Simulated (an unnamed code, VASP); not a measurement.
Two plane-wave programs on MgF2

```
CELL_PARAMETERS angstrom
5.01234 0.00000 0.00000
0.00000 5.01234 0.00000
0.00000 0.00000 5.01234
ATOMIC_POSITIONS crystal
Mg 0.00000 0.50000 0.50000
Mg 0.50000 0.50000 0.00000
Mg 0.50000 0.00000 0.50000
Mg 0.00000 0.00000 0.00000
F 0.33993 0.16007 0.83993
F 0.16007 0.83993 0.33993
F 0.83993 0.33993 0.16007
F 0.66007 0.66007 0.66007
F 0.33993 0.33993 0.33993
F 0.16007 0.66007 0.83993
F 0.83993 0.16007 0.66007
F 0.66007 0.83993 0.16007
```

Alike in both runs: task single point; functional PBEsol; k mesh 4 × 4 × 4; occupations gaussian, width 0.1 eV; no spin polarisation.

|  | VASP | unnamed code |
| --- | --- | --- |
| version | VASP 6.6.1 | unnamed code |
| potentials or method | VASP PAW PBE potentials, release 64 (Mg_sv, F), cutoff 750 eV | scalar-relativistic, plane waves, PAW |
| valence electrons in the cell | 96 | 96 |

|  | VASP | unnamed code | unnamed code less VASP |
| --- | --- | --- | --- |
| gap on the k mesh at the Fermi level (eV) | 6.54 | 6.56 | +0.014 |
| least direct gap on the mesh (eV) | 6.54 | 6.56 | +0.014 |
| pressure (GPa) | -4.1 | -3.6 | +0.57 |
| rms of the force components (eV/Å) | 0.009 | 0.009 | +0.0002 |

VASP's potentials were made for PBE, not for PBEsol, and the unnamed code warns of the same on its side. Atom by atom the forces differ by 0.000 eV/Å (rms over components).

Run times:

- unnamed code: 0.51 s of wall time on 8 threads of an Intel Xeon 6975P-C (Granite Rapids), started by `dft run input.yaml --threads 8 --pin off --max-ram 22528MiB --backend cpu --events-out ev --progress --plain --runs-dir out`.

Each run was timed once on a host shared with other jobs, which can slow it. A run may also have computed things that aren't shown. The unnamed code was a development build. These times show the scale of the cost.
